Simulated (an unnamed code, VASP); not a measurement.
## One calculation of FeCu, two programs

```
Fe Cu
1.0
     1.41389   -1.95423    0.00000
     1.41389    1.95423    0.00000
     0.00000    0.00000    4.06798
Fe Cu
1 1
Direct
  0.00000 0.00000 0.00000
  0.50000 0.50000 0.50000
```

Alike in both runs: task single point; functional PBE; k mesh 12 × 12 × 7; occupations fermi-dirac, width 0.03 eV; collinear spin.

|  | VASP | unnamed code |
| --- | --- | --- |
| version | VASP 6.6.1 | unnamed code |
| potentials or method | VASP PAW PBE potentials, release 64 (Fe_sv, Cu_sv_GW) | PAW with the unnamed code's default frozen-core files, scalar-relativistic |
| plane-wave cutoff (eV) | 820 | 420 |
| valence electrons in the cell | 35 | 35 |

The unnamed code gave:

| Property | Result |
| --- | --- |
| pressure (GPa) | 9.8 |
| traceless stress, the component that is largest in VASP (GPa) | -0.75 |
| net moment per atom (μB) | 1.23 |
| size of the moment on the site where the two differ most (μB) | 2.38 |

Question: What did VASP give for the same quantities?

Answer: Pressure (GPa): 9.2; traceless stress, the component that is largest in VASP (GPa): -0.67; net moment per atom (μB): 1.23; size of the moment on the site where the two differ most (μB): 2.33.

Site moments also hang on the region over which each program counts them. With one functional, cell and mesh, what is left measures potentials, basis and numerics.

Time and hardware:

- unnamed code: 17 s of wall time on 1 thread of an Arm Neoverse V1, started by `dft run input.yaml --threads 1 --pin off --max-ram 3072MiB --backend cpu --events-out ev --progress --plain --runs-dir out`.

Each run was timed once on a shared host, so it is rough. A time includes anything else that the run computed. The unnamed code was a development build. These times show the scale of the cost.
